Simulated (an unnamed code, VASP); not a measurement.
# B4Ru: VASP beside the unnamed code

```
B Ru
1.0
     3.61941    0.00000    0.00000
     0.00000    3.61941    0.00000
     0.00000    0.00000    3.61941
B Ru
4 1
Direct
  0.32772 0.32772 0.32772
  0.67228 0.67228 0.32772
  0.32772 0.67228 0.67228
  0.67228 0.32772 0.67228
  0.00000 0.00000 0.00000
```

Change from the starting cell: species swapped into the SnI4 type (P-43m, No. 215).

Alike in both runs: task relaxation of cell and atoms; functional PBE; k mesh 10 × 10 × 10; occupations gaussian, width 0.1 eV; no spin polarisation.

|  | VASP | unnamed code |
| --- | --- | --- |
| version | VASP 6.6.1 | unnamed code |
| potentials or method | VASP PAW PBE potentials, release 64 (B, Ru_pv) | scalar-relativistic, plane waves, PAW |
| plane-wave cutoff (eV) | 600 | 420 |
| valence electrons in the cell | 26 | 28 |

The unnamed code gave:

* gap on the k mesh at the Fermi level, each at its own relaxed structure (eV): none
* relaxed volume (Å³/atom): 9.50
* relaxed length of the cell vector where the two differ most in proportion (Å): 3.621

**Question.** What did VASP give for the same quantities?

**Answer.** gap on the k mesh at the Fermi level, each at its own relaxed structure (eV): none; relaxed volume (Å³/atom): 9.49; relaxed length of the cell vector where the two differ most in proportion (Å): 3.621.

A gap of «none» marks a metal or a gap that the smearing closes. VASP's potentials hold 26 valence electrons a cell and the unnamed code's 28, so a difference there can come from the potentials and not from the codes.

Run times:

- unnamed code: 52 s of wall time on 1 thread of an Intel Xeon at 2.5 GHz (Skylake/Cascade Lake), started by `dft run input.yaml --threads 1 --pin off --max-ram 2560MiB --backend cpu --events-out ev --progress --plain --runs-dir out`.

Each run was timed once on a host shared with other jobs, which can slow it. The unnamed code's time covers its whole relaxation, of 4 steps. The unnamed code was a development build. These times show the scale of the cost.
